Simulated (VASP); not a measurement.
# Li7NbO6 (R3) in VASP: notebook

The runs below take Li7NbO6 through single point, with PBEsol.

Program: VASP 6.6.1. These are calculated values, not measurements. Logs are shortened: lines on timing, memory, paths and dates and some standing lists are left out, and cuts for length are marked.

### 1 The cell of the first run

The structure is trigonal, space group R3 (No. 146). Conventional cell: a = 5.279 Å, b = 5.279 Å, c = 13.992 Å, α = 90.00°, β = 90.00°, γ = 120.00°. Within 2.6 Å of Li (site symmetry 1) lie 4 O at 1.76 to 1.90 Å and 4 Li at 2.21 to 2.42 Å and 1 Nb at 2.58 Å. Li (site symmetry 1) has 4 O at 1.81 to 1.90 Å and 6 Li at 2.21 to 2.57 Å and 1 Nb at 2.55 Å within 2.6 Å. Li (site symmetry 3) has 6 O at 2.02 to 2.19 Å and 6 Li at 2.41 to 2.42 Å within 2.7 Å. Nb (site symmetry 3) has 6 O at 1.95 to 1.98 Å and 6 Li at 2.55 to 2.58 Å within 2.6 Å. Within 2.4 Å of O (site symmetry 1) lie 5 Li at 1.81 to 2.02 Å and 1 Nb at 1.98 Å. O (site symmetry 1) has 5 Li at 1.76 to 2.19 Å and 1 Nb at 1.95 Å within 2.3 Å.

### 2 Single point, PBEsol (8.04 Å³/atom)

File INCAR:

```
  PREC = Accurate
  ENCUT = 520
  EDIFF = 1E-6
  ISMEAR = 0
  SIGMA = 0.02
  LREAL = F
  LASPH = T
  NELM = 80
  ALGO = Normal
  ISIF = 2
  LWAVE = F
  LCHARG = F
  GGA = PS
  NBANDS = 48
```

File KPOINTS:

```
regular mesh
0
Gamma
  6 6 6
```

File POSCAR:

```
Li7NbO6
1.0
    2.6394350360      1.5238785285      4.6640306302
   -2.6394350360      1.5238785285      4.6640306302
    0.0000000000     -3.0477570571      4.6640306302
Li Nb O
7 1 6
Direct
    0.4886913712      0.7279130521      0.1296376889
    0.2310186103      0.9292917867      0.4898776430
    0.9292917867      0.4898776430      0.2310186103
    0.6593931845      0.6593931845      0.6593931845
    0.1296376889      0.4886913712      0.7279130521
    0.7279130521      0.1296376889      0.4886913712
    0.4898776430      0.2310186103      0.9292917867
   -0.0007778110     -0.0007778110     -0.0007778110
    0.6291927331      0.8838144878      0.2384679052
    0.0679154005      0.7891929281      0.3872890194
    0.7891929281      0.3872890194      0.0679154005
    0.2384679052      0.6291927331      0.8838144878
    0.8838144878      0.2384679052      0.6291927331
    0.3872890194      0.0679154005      0.7891929281
```

Potentials or basis: VASP PAW PBE potentials, release 64 (Li_sv, Nb_sv, O).

On the command line:

```console
$ cat potpaw_PBE.64/Li_sv/POTCAR potpaw_PBE.64/Nb_sv/POTCAR potpaw_PBE.64/O/POTCAR > POTCAR
$ mpirun -np 1 vasp_std > vasp.out
```

OUTCAR:

```text
PREC = Accurate
   ENCUT = 520
   EDIFF = 1E-6
   ISMEAR = 0
   LREAL = F
   LASPH = T
   NELM = 80
   ISIF = 2
   GGA = PS

 ion  position               nearest neighbor table
   1  0.489  0.728  0.130-  11 1.76  14 1.88   9 1.89  10 1.90   2 2.21   3 2.28   7 2.38   4 2.42
                             8 2.58
   2  0.231  0.929  0.490-   9 1.81  13 1.86  12 1.90  10 1.90   1 2.21   5 2.28   6 2.38   4 2.41
                             8 2.55   7 2.57   3 2.57
   3  0.929  0.490  0.231-  13 1.81  12 1.86   9 1.90  11 1.90   6 2.21   1 2.28   5 2.38   4 2.41
                             8 2.55   7 2.57   2 2.57
   4  0.659  0.659  0.659-  12 2.02   9 2.02  13 2.02  10 2.19  11 2.19  14 2.19   7 2.41   3 2.41
                             2 2.41   6 2.42   5 2.42   1 2.42
   5  0.130  0.489  0.728-  10 1.76  11 1.88  12 1.89  14 1.90   7 2.21   2 2.28   3 2.38   4 2.42
                             8 2.58
   6  0.728  0.130  0.489-  14 1.76  10 1.88  13 1.89  11 1.90   3 2.21   7 2.28   2 2.38   4 2.42
                             8 2.58
   7  0.490  0.231  0.929-  12 1.81   9 1.86  13 1.90  14 1.90   5 2.21   6 2.28   1 2.38   4 2.41
                             8 2.55   2 2.57   3 2.57
   8  0.999  0.999  0.999-  14 1.95  10 1.95  11 1.95   9 1.98  13 1.98  12 1.98   3 2.55   7 2.55
                             2 2.55   5 2.58   1 2.58   6 2.58
   9  0.629  0.884  0.238-   2 1.81   7 1.86   1 1.89   3 1.90   8 1.98   4 2.02
  10  0.068  0.789  0.387-   5 1.76   6 1.88   2 1.90   1 1.90   8 1.95   4 2.19
  11  0.789  0.387  0.068-   1 1.76   5 1.88   3 1.90   6 1.90   8 1.95   4 2.19
  12  0.238  0.629  0.884-   7 1.81   3 1.86   5 1.89   2 1.90   8 1.98   4 2.02
  13  0.884  0.238  0.629-   3 1.81   2 1.86   6 1.89   7 1.90   8 1.98   4 2.02
  14  0.387  0.068  0.789-   6 1.76   1 1.88   7 1.90   5 1.90   8 1.95   4 2.19

  LATTYP: Found a trigonal (rhomboedric) cell.
 ALAT       =     5.5715352281
 COS(alpha) =     0.5511490089

  Lattice vectors:

 A1 = (   2.6394350360,   1.5238785285,   4.6640306302)
 A2 = (  -2.6394350360,   1.5238785285,   4.6640306302)
 A3 = (   0.0000000000,  -3.0477570571,   4.6640306302)

Analysis of symmetry for initial positions (statically):
=====================================================================
 Subroutine PRICEL returns:
 Original cell was already a primitive cell.

 Routine SETGRP: Setting up the symmetry group for a
 trigonal (rhombohedral) supercell.

 Subroutine GETGRP returns: Found  3 space group operations
 (whereof  3 operations were pure point group operations)
 out of a pool of 12 trial point group operations.

The static configuration has the point symmetry C_3 .

Analysis of symmetry for dynamics (positions and initial velocities):
=====================================================================
 Subroutine PRICEL returns:
 Original cell was already a primitive cell.

 Routine SETGRP: Setting up the symmetry group for a
 trigonal (rhombohedral) supercell.

 Subroutine GETGRP returns: Found  3 space group operations
 (whereof  3 operations were pure point group operations)
 out of a pool of 12 trial point group operations.

The dynamic configuration has the point symmetry C_3 .

 Subroutine INISYM returns: Found  3 space group operations
 (whereof  3 operations are pure point group operations),
 and found     1 'primitive' translations

----------------------------------------------------------------------------------------

                                     Primitive cell

  volume of cell :     112.5574

  direct lattice vectors                    reciprocal lattice vectors
     2.639435036  1.523878529  4.664030630     0.189434479  0.109370047  0.071468942
    -2.639435036  1.523878529  4.664030630    -0.189434479  0.109370047  0.071468942
     0.000000000 -3.047757057  4.664030630     0.000000000 -0.218740094  0.071468942

  length of vectors
     5.571535228  5.571535228  5.571535228     0.230119618  0.230119618  0.230119618

  position of ions in fractional coordinates (direct lattice)
     0.488691371  0.727913052  0.129637689
     0.231018610  0.929291787  0.489877643
     0.929291787  0.489877643  0.231018610
     0.659393184  0.659393184  0.659393184
     0.129637689  0.488691371  0.727913052
     0.727913052  0.129637689  0.488691371
     0.489877643  0.231018610  0.929291787
     0.999222189  0.999222189  0.999222189
     0.629192733  0.883814488  0.238467905
     0.067915400  0.789192928  0.387289019
     0.789192928  0.387289019  0.067915400
     0.238467905  0.629192733  0.883814488
     0.883814488  0.238467905  0.629192733
     0.387289019  0.067915400  0.789192928

  ion indices of the primitive-cell ions
   primitive index   ion index
                 1           1
                 2           2
                 3           3
                 4           4
                 5           5
                 6           6
                 7           7
                 8           8
                 9           9
                10          10
                11          11
                12          12
                13          13
                14          14

----------------------------------------------------------------------------------------

 KPOINTS: regular mesh

Automatic generation of k-mesh.
 Grid dimensions read from file:
 generate k-points for:    6    6    6

 Generating k-lattice:

  Cartesian coordinates                     Fractional coordinates (reciprocal lattice)
     0.031572413  0.018228341  0.011911490     0.166666667 -0.000000000 -0.000000000
    -0.031572413  0.018228341  0.011911490    -0.000000000  0.166666667 -0.000000000
     0.000000000 -0.036456682  0.011911490     0.000000000  0.000000000  0.166666667

  Length of vectors
     0.038353270  0.038353270  0.038353270

  Shift w.r.t. Gamma in fractional coordinates (k-lattice)
     0.000000000  0.000000000  0.000000000

 Subroutine IBZKPT returns following result:
 ===========================================

 Found     40 irreducible k-points:

 Following reciprocal coordinates:
            Coordinates               Weight
  0.000000  0.000000  0.000000      1.000000
  0.166667  0.000000  0.000000      6.000000
  0.333333  0.000000  0.000000      6.000000
  0.500000  0.000000  0.000000      3.000000
  0.166667  0.166667  0.000000      6.000000
  0.333333  0.166667  0.000000      6.000000
[... 16 lines left out ...]
  0.333333  0.333333  0.166667      6.000000
  0.500000  0.333333  0.166667      6.000000
 [... further k-points ...]
   k-points           NKPTS =     40   k-points in BZ     NKDIM =     40   number of bands    NBANDS=     48
   number of dos      NEDOS =    301   number of ions     NIONS =     14
   total plane-waves  NPLWV =  74088
   dimension x,y,z NGX =    42 NGY =   42 NGZ =   42
   dimension x,y,z NGXF=    84 NGYF=   84 NGZF=   84
   ions per type =               7   1   6
   NGX,Y,Z   is equivalent  to a cutoff of  12.53, 12.53, 12.53 a.u.
   NGXF,Y,Z  is equivalent  to a cutoff of  25.06, 25.06, 25.06 a.u.
 SYSTEM =  unknown system
   PREC   = accura    normal or accurate (medium, high low for compatibility)
   ISTART =      0    job   : 0-new  1-cont  2-samecut
   ICHARG =      2    charge: 1-file 2-atom 10-const
   ISPIN  =      1    spin polarized calculation?
   LNONCOLLINEAR =      F non collinear calculations
   LSORBIT =      F    spin-orbit coupling
   LASPH  =      T    aspherical Exc in radial PAW
   ENCUT  =  520.0 eV  38.22 Ry    6.18 a.u.  10.36 10.36 10.36*2*pi/ulx,y,z
   NELM   =     80;   NELMIN=  2; NELMDL= -5     # of ELM steps
   EDIFF  = 0.1E-05   stopping-criterion for ELM
   LREAL  =      F    real-space projection
   EDIFFG = 0.1E-04   stopping-criterion for IOM
   NSW    =      0    number of steps for IOM
   IBRION =     -1    ionic relax: 0-MD 1-quasi-New 2-CG
   NFREE  =      0    steps in history (QN), initial steepest desc. (CG)
   ISIF   =      2    stress and relaxation
   ISYM   =      2    0-nonsym 1-usesym 2-fastsym
   POTIM  = 0.5000    time-step for ionic-motion
   TEBEG  =    0.0;   TEEND  =   0.0 temperature during run
   PSTRESS=    0.0 pullay stress
   NELECT =      70.0000    total number of electrons
   NUPDOWN=      -1.0000    fix difference up-down
   EMIN   =  10.00;   EMAX   =-10.00  energy-range for DOS
   EFERMI =   0.00;   METHOD = LEGACY
   ISMEAR =     0;   SIGMA  =   0.02  broadening in eV -4-tet -1-fermi 0-gaus
   EFERMI_NEDOS =   21; number of points for ismear=-14 and -15
   IALGO  =     38    algorithm
   IMIX   =      4    mixing-type and parameters
     AMIX     =   0.40;   BMIX     =  1.00
     AMIX_MAG =   1.60;   BMIX_MAG =  1.00
  volume/ion in A,a.u.               =       8.04        54.26
  Fermi-wavevector in a.u.,A,eV,Ry     =   1.397385  2.640675 26.567904  1.952686
  Thomas-Fermi vector in A             =   2.520647
   LORBIT       =      0    0 simple, 1 ext, 2 COOP (PROOUT), +10 PAW based schemes
   GGA     = PS    functional components
   LHFCALC =     F    Hartree Fock is set to
   AEXX    =    0.0000 exact exchange contribution
   IVDW    =     0    specifies the selected vdW correction
   LEPSILON=     F    determine dielectric tensor
   LRPA    =     F    only Hartree local field effects (RPA)
 non-spin polarized calculation
 Gauss-broadening in eV      SIGMA  =   0.02
  energy-cutoff  :      520.00
  volume of cell :      112.56
 maximum number of plane-waves:      3048
 NGX is ok and might be reduce to    42
   NGX = 21   NGY = 21   NGZ = 21

 number of electron      69.9999983 magnetization

 Free energy of the ion-electron system (eV)
  ---------------------------------------------------
  ext. energy  EPLUGINS =         0.00000000
  ---------------------------------------------------
  free energy    TOTEN  =       -85.90095795 eV

  energy without entropy =      -85.90095795  energy(sigma->0) =      -85.90095795

 E-fermi :   3.3114     XC(G=0): -10.9125

 val. band max:        3.1525678537   @ k =   0.0000   0.0000   0.0000
 cond. band min:       7.1137073069   @ k =   0.5000   0.0000   0.0000
 fundamental gap:      3.9611394532
 Fermi energy:         3.3113515864

 k-point     1 :       0.0000    0.0000    0.0000
  band No.  band energies     occupation
      1     -50.8004      2.00000
      2     -38.9331      2.00000
      3     -38.7184      2.00000
      4     -38.6294      2.00000
      5     -38.6294      2.00000
      6     -38.4754      2.00000
[... 39 lines left out ...]
     46      14.3184      0.00000
     47      14.3736      0.00000

 k-point     2 :       0.1667    0.0000    0.0000
  band No.  band energies     occupation
      1     -50.8003      2.00000
      2     -38.9321      2.00000
      3     -38.7143      2.00000
      4     -38.6350      2.00000
      5     -38.6321      2.00000
      6     -38.4748      2.00000
[... 39 lines left out ...]
     46      14.3271      0.00000
     47      14.4402      0.00000

 k-point     3 :       0.3333    0.0000    0.0000
  band No.  band energies     occupation
      1     -50.8003      2.00000
      2     -38.9299      2.00000
      3     -38.7030      2.00000
      4     -38.6499      2.00000
      5     -38.6367      2.00000
      6     -38.4740      2.00000
[... 1039 lines left out ...]
     46      14.5162      0.00000
     47      15.0629      0.00000

 k-point    24 :       0.5000    0.3333    0.1667
  band No.  band energies     occupation
      1     -50.8003      2.00000
      2     -38.9275      2.00000
      3     -38.7109      2.00000
      4     -38.6446      2.00000
      5     -38.6376      2.00000
      6     -38.4732      2.00000
[... 39 lines left out ...]
     46      14.4130      0.00000
     47      15.1504      0.00000

 [... further k-points ...]

 [bands above 47 left out]

------------------------ aborting loop because EDIFF is reached ----------------------------------------

  FORCE on cell =-STRESS in cart. coord.  units (eV):
  Direction    XX          YY          ZZ          XY          YZ          ZX
  --------------------------------------------------------------------------------------
  -------------------------------------------------------------------------------------
  Total       11.9076211     11.9076211     11.7658949      0.0000000     -0.0000000      0.0000000
  in kB      169.4968442    169.4968442    167.4794690      0.0000003     -0.0000000      0.0000000
  external PRESSURE =     168.8243858 kB  Pullay stress =       0.0000000 kB

 VOLUME and BASIS-vectors are now :
 -----------------------------------------------------------------------------
  energy-cutoff  :      520.00
  volume of cell :      112.56
      direct lattice vectors                 reciprocal lattice vectors
     2.639435036  1.523878529  4.664030630     0.189434479  0.109370047  0.071468942
    -2.639435036  1.523878529  4.664030630    -0.189434479  0.109370047  0.071468942
     0.000000000 -3.047757057  4.664030630     0.000000000 -0.218740094  0.071468942

 POSITION                                       TOTAL-FORCE (eV/Angst)
 -----------------------------------------------------------------------------------
     -0.63141      1.45885      6.27891        -0.008387     -0.005991      0.001991
     -1.84305      0.27514      7.69653        -0.009532      0.011847     -0.000865
      1.15981      1.45855      7.69653         0.015026      0.002331     -0.000865
      0.00000     -0.00000      9.22629        -0.000000     -0.000000      0.017256
     -0.94770     -1.27624      6.27891         0.009382     -0.004268      0.001991
      1.57911     -0.18261      6.27891        -0.000995      0.010259      0.001991
      0.68324     -1.73370      7.69653        -0.005494     -0.014178     -0.000865
      0.00000     -0.00000     13.98121        -0.000000      0.000000     -0.002596
     -0.67206      1.57885      8.16893         0.023013      0.026617      0.047917
     -1.90377      0.12577      5.80391        -0.015753      0.036880     -0.053930
      1.06080      1.58583      5.80391         0.039816     -0.004798     -0.053930
     -1.03129     -1.37144      8.16893        -0.034558      0.006621      0.047917
      1.70335     -0.20740      8.16893         0.011545     -0.033239      0.047917
      0.84297     -1.71159      5.80391        -0.024063     -0.032083     -0.053930
 -----------------------------------------------------------------------------------
    total drift:                                0.000000     -0.000000      0.000899

  FREE ENERGIE OF THE ION-ELECTRON SYSTEM (eV)
  ---------------------------------------------------
  free  energy   TOTEN  =       -85.9009579485 eV

  energy  without entropy=      -85.9009579485  energy(sigma->0) =      -85.90095795
```

It took 7.7 min on 1 thread of Intel Xeon 8259CL, shared host; peak memory 0.35 GiB.

Results:

| Property | Result |
| --- | --- |
| Free energy | -85.9010 eV |
| Largest force | 0.067 eV/Å |
| Band gap on the k mesh | 3.96 eV (least direct gap 4.24 eV) |

Forces on the atoms (eV/Å):
```
Li  -0.008 -0.006  0.002
Li  -0.010  0.012 -0.001
Li   0.015  0.002 -0.001
Li   0.000  0.000  0.017
Li   0.009 -0.004  0.002
Li  -0.001  0.010  0.002
Li  -0.005 -0.014 -0.001
Nb   0.000  0.000 -0.003
O    0.023  0.027  0.048
O   -0.016  0.037 -0.054
O    0.040 -0.005 -0.054
O   -0.035  0.007  0.048
O    0.012 -0.033  0.048
O   -0.024 -0.032 -0.054
```

Caveat: the cutoff is under 1.25 times the usual one of these potentials, so pressure, stress and relaxed cells hold a basis-set (Pulay) error; the PAW data sets were made with another functional, which shifts forces and pressure a little. A k mesh can miss the band edges.

[end of part 1 of 2]
